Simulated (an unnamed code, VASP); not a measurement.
## CuI in VASP and in the unnamed code

```
Cu I
1.0
     0.00000    3.03150    3.03150
     3.03150    0.00000    3.03150
     3.03150    3.03150    0.00000
Cu I
1 1
Direct
  0.75000 0.75000 0.75000
  0.00000 0.00000 0.00000
```

Alike in both runs: task single point; functional r2SCAN; dispersion D3(BJ); k mesh 10 × 10 × 10; occupations gaussian, width 0.05 eV; no spin polarisation.

```csv
,VASP,unnamed code
version,VASP 6.6.1,unnamed code
potentials or method,"VASP PAW PBE potentials, release 64 (Cu, I)","scalar-relativistic, plane waves, PAW"
plane-wave cutoff (eV),660,500
valence electrons in the cell,18,36
```

|  | VASP | unnamed code | unnamed code less VASP |
| --- | --- | --- | --- |
| pressure (GPa) | -1.8 | -1.8 | +0.06 |

VASP's potentials were made for PBE, not for r2SCAN. VASP's potentials hold 18 valence electrons a cell and the unnamed code's 36, so a difference there can come from the potentials and not from the codes. The unnamed code's warnings: dispersion damping borrowed.

Spin-orbit coupling is off throughout.

Run times:

- unnamed code: 6.6 s of wall time on 4 threads of an Intel Xeon at 2.5 GHz (Skylake/Cascade Lake), started by `dft run input.yaml --threads 4 --pin off --max-ram 9216MiB --backend cpu --events-out ev --progress --plain --runs-dir out`.

Each time is that of a single run on a host shared with other jobs, which can slow it. A time includes anything else that the run computed. The unnamed code was a development build.
